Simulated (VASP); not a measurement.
# Ag: single point with BLYP

System: Ag, a slab with vacuum.

```
CELL_PARAMETERS angstrom
2.93000 0.00000 0.00000
-1.46500 2.53745 0.00000
0.00000 0.00000 26.97500
ATOMIC_POSITIONS crystal
Ag 0.66667 0.33333 0.27804
Ag 0.33333 0.66667 0.36682
Ag 0.66667 0.33333 0.45561
Ag 0.33333 0.66667 0.54439
Ag 0.66667 0.33333 0.63318
Ag 0.33333 0.66667 0.72196
```

```yaml
Program: VASP 6.6.1
Task: single point
Functional: BLYP
Potentials_or_basis: VASP PAW PBE potentials, release 64 (Ag)
Cutoff: 520 eV
k_mesh: 10 × 10 × 1
Occupations: fermi-dirac, width 0.05 eV
Spin: no spin polarisation
Dipole_correction: yes
k_mesh_for_the_DOS: 15 × 15 × 1
Occupations_for_the_DOS: tetrahedron
Further_INCAR_settings: ALGO = Normal; EDIFF = 1e-06; NBANDS = 42
```

```yaml
Valence_electrons_inside_the_program's_atomic_spheres: Ag 9.82, 9.87, 9.86 (each value once)
```

Levels at points of the mesh, in eV from the Fermi level:
| k point | band 30 | band 31 | band 32 | band 33 | band 34 | band 35 | band 36 | band 37 | band 38 | band 39 |
| --- | --- | --- | --- | --- | --- | --- | --- | --- | --- | --- |
| (0.00, 0.00, 0.00) | -3.37 | -3.27 | -3.27 | -3.23 | -3.23 | -2.27 | -0.54 | 0.20 | 3.84 | 4.00 |

Run time: 10 min on 1 thread of Intel(R) Xeon(R) 6975P-C (Granite Rapids), with other jobs on the host, peak memory 0.39 GiB.
